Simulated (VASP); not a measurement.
A run of VASP 6.6.1:

INCAR

```
PREC = Accurate
ENCUT = 520
EDIFF = 1E-6
ISMEAR = -1
SIGMA = 0.01
LREAL = F
LASPH = T
NELM = 120
ALGO = Normal
ISIF = 2
LWAVE = F
LCHARG = F
GGA = PE
NBANDS = 91
GGA_COMPAT = F
```

Contents of KPOINTS:

```
Automatic mesh
0
Gamma
  1 1 1
```

The input POSCAR:

```
Hf4Si3O16
1.0
    6.6453439200      0.0000000000      0.0000000000
    0.0000000000      6.6453439200      0.0000000000
    0.0000000000      0.0000000000      6.0143162900
Hf Si O
4 3 16
Direct
    0.0001049855      0.0001418291      0.0005342827
    0.5001442040      0.5000416418      0.5007832511
    0.0001403278      0.5001473219      0.2506554432
    0.5000971042      0.0000191170      0.7506554668
   -0.4998599920      0.5000158647      0.9970625821
    0.5001058915      0.0000373375      0.2506560048
    0.0001007398      0.0001504238      0.5042523860
    0.0001735834      0.8154628534      0.3286893223
    0.5001598535      0.3100669809      0.8266259027
    0.1890204692      0.5000533599      0.5629262554
    0.6883210617     -0.0000093031      0.0786506921
    0.3119219299     -0.0000205465      0.0786019092
    0.8112740646      0.5000626360      0.5629365358
    0.0001032262      0.1847640289      0.3285884425
    0.5001451202      0.6899240166      0.8265489798
    0.3154743916      0.5000818208      0.1726522643
    0.8101567596      0.0001736426      0.6747026706
    0.0000662931      0.6890385283      0.9383946982
    0.5000616189      0.1882615321      0.4226497773
    0.0001235162      0.3112880224      0.9383576652
    0.5001052290      0.8118624544      0.4227249322
    0.1900159119      0.0001836374      0.6747474707
    0.6847752592      0.5000619728      0.1726968490
```

Potentials or basis: VASP PAW PBE potentials, release 64 (Hf_pv, Si, O).

Command:

```console
$ cat potpaw_PBE.64/Hf_pv/POTCAR potpaw_PBE.64/Si/POTCAR potpaw_PBE.64/O/POTCAR > POTCAR
$ mpirun -np 1 vasp_gam > vasp.out
```

Hardware: 1 thread of AMD EPYC 7R43 64-Core Processor (Zen 3) (shared host).

Problem. How long does it take, and how much memory?

Solution. Run time: 93 s on 1 thread of AMD EPYC 7R43 64-Core Processor (Zen 3) (shared host), peak memory 0.29 GiB. Counts: scf iterations 44, k points 1.
